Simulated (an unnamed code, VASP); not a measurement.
Mg3CO3 in VASP and in the unnamed code

INCAR

```
ALGO = Normal ; DIPOL = 0.5 0.5 0.334
EDIFF = 1E-7 ; ENCUT = 520
GGA = PE ; IDIPOL = 3
ISIF = 2 ; ISMEAR = 0
ISPIN = 2 ; LASPH = T
LCHARG = F ; LDIPOL = T
LORBIT = 11 ; LREAL = F
LWAVE = F ; MAGMOM = 0 0 0 0 0 0 2
NBANDS = 27 ; NELM = 150
PREC = Accurate ; SIGMA = 0.05
```

File KPOINTS:

```
k-points
0
Gamma
  9 9 1
```

POSCAR

```
Mg3CO3
1.0
    3.0085896345      0.0000000000      0.0000000000
   -1.5042948172      2.6055150530      0.0000000000
    0.0000000000      0.0000000000     23.0789991983
O Mg C
3 3 1
Direct
    0.3333333333      0.6666666667      0.1733177408
    0.0000000000      0.0000000000      0.2797566348
    0.6666666667      0.3333333333      0.3878522578
    0.6666666667      0.3333333333      0.2265371878
    0.3333333333      0.6666666667      0.3281901435
    0.0000000000      0.0000000000      0.4367173425
    0.4444444444     -0.4444444444      0.5060444388
```

Input for the unnamed code:

```yaml
crystal:
  lattice:
    - [3.0085896345, 0.0, 0.0]
    - [-1.5042948172, 2.605515053, 0.0]
    - [0.0, 0.0, 23.0789991983]
  atoms:
    - { symbol: O, position: [0.3333333333, 0.6666666667, 0.1733177408] }
    - { symbol: Mg, position: [0.6666666667, 0.3333333333, 0.2265371878] }
    - { symbol: O, position: [0.0, 0.0, 0.2797566348] }
    - { symbol: Mg, position: [0.3333333333, 0.6666666667, 0.3281901435] }
    - { symbol: O, position: [0.6666666667, 0.3333333333, 0.3878522578] }
    - { symbol: Mg, position: [0.0, 0.0, 0.4367173425] }
    - { symbol: C, position: [0.4444444444, -0.4444444444, 0.5060444388], spin: 2.0 }
basis:
  ecutwfc: 420
kpoints:
  mp_grid: { grid: [9, 9, 1] }
hamiltonian:
  xc: pbe
  pseudopotentials: { kind: paw, paw: { folder: soft_1 } }
scf:
  occupations: { method: gaussian, width: 0.05 }
output:
  forces: true
  eigenvalues: true
  populations: true
magnetization:
  spin_polarized: true
efield:
  axis: 3
  dipole_correction: true
  ramp_width: 0.04
```

Alike in both runs: task single point; functional PBE; k mesh 9 × 9 × 1; occupations gaussian, width 0.05 eV; collinear spin.

|  | VASP | unnamed code |
| --- | --- | --- |
| version | VASP 6.6.1 | unnamed code |
| potentials or method | VASP PAW PBE potentials, release 64 (O, Mg, C) | scalar-relativistic, plane waves, PAW |
| plane-wave cutoff (eV) | 520 | 420 |
| valence electrons in the cell | 28 | 52 |

```csv
,VASP,unnamed code,unnamed code less VASP
gap on the k mesh at the Fermi level (eV),none,none,-
rms of the force components (eV/Å),0.679,0.632,-0.0470
net moment per atom (μB),0.16,0.28,+0.123
size of the moment on the site where the two differ most (μB),0.01,0.80,+0.791
```

The net moments are unlike, so the other rows may belong to different states. Site moments also hang on the region over which each program counts them. A gap of «none» marks a metal or a gap that the smearing closes. VASP's potentials hold 28 valence electrons a cell and the unnamed code's 52, so a difference there can come from the potentials and not from the codes. The unnamed code's warnings: stability check not made, vacuum below fermi.

How long it took:

- unnamed code: 41 s of wall time on 2 threads of an AMD EPYC 9R45 (Zen 5), started by `dft run input.yaml --threads 2 --pin off --max-ram 6144MiB --backend cpu --events-out ev --progress --plain --runs-dir out`.

Each run was timed once on a host shared with other jobs, which can slow it. A time includes anything else that the run computed. The unnamed code was a development build. These times show the scale of the cost.
